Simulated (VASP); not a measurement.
Write the native input for VASP 6.6.1 that does the following.

```
Task                   : single point
Functional             : PBE
Potentials or basis    : VASP PAW PBE potentials, release 64 (Mo_sv, W_sv)
Cutoff                 : 520 eV
k mesh                 : 10 × 10 × 14
Occupations            : fermi-dirac, width 0.15 eV
Spin                   : no spin polarisation
Dipole correction      : no
Further INCAR settings : ALGO = Fast; EDIFF = 1e-07; NBANDS = 36
```

The structure of MoW3 lies in POSCAR:

```
MoW3
1.0
    4.4952087230      0.0000000000      0.0000000000
    0.0000000000      4.4952087230      0.0000000000
    0.0000000000      0.0000000000      3.1777603561
Mo W
1 3
Direct
    0.5000000000      0.5000000000      0.0000000000
    0.0000000000      0.0000000000      0.0000000000
    0.5000000000      0.0000000000      0.5000000000
    0.0000000000      0.5000000000      0.5000000000
```

One way to write it, as run:

INCAR

```
SYSTEM = MoW3
PREC = Accurate
ENCUT = 520
EDIFF = 1E-7
ISMEAR = -1
SIGMA = 0.15
LREAL = .FALSE.
LASPH = .TRUE.
NELM = 60
ALGO = Fast
ISIF = 2
LWAVE = .FALSE.
LCHARG = .FALSE.
GGA = PE
NBANDS = 36
```

KPOINTS

```
regular mesh
0
G
  10 10 14
  0 0 0
```

Potentials or basis: VASP PAW PBE potentials, release 64 (Mo_sv, W_sv).

Launch:

```console
$ cat potpaw_PBE.64/Mo_sv/POTCAR potpaw_PBE.64/W_sv/POTCAR > POTCAR
$ mpirun -np 1 vasp_std > vasp.out
```

It gave:

| Quantity | Value |
| --- | --- |
| Pressure | 0.5 GPa |
| Band gap on the k mesh | zero (bands 28 and 29 overlap by 1.54 eV) |

Caveat: spin-orbit coupling is left out, which moves the levels of the heavy elements.

Wall time 4.1 min on 1 thread of Intel(R) Xeon(R) 6975P-C (Granite Rapids), on a shared host, peak memory 0.41 GiB.
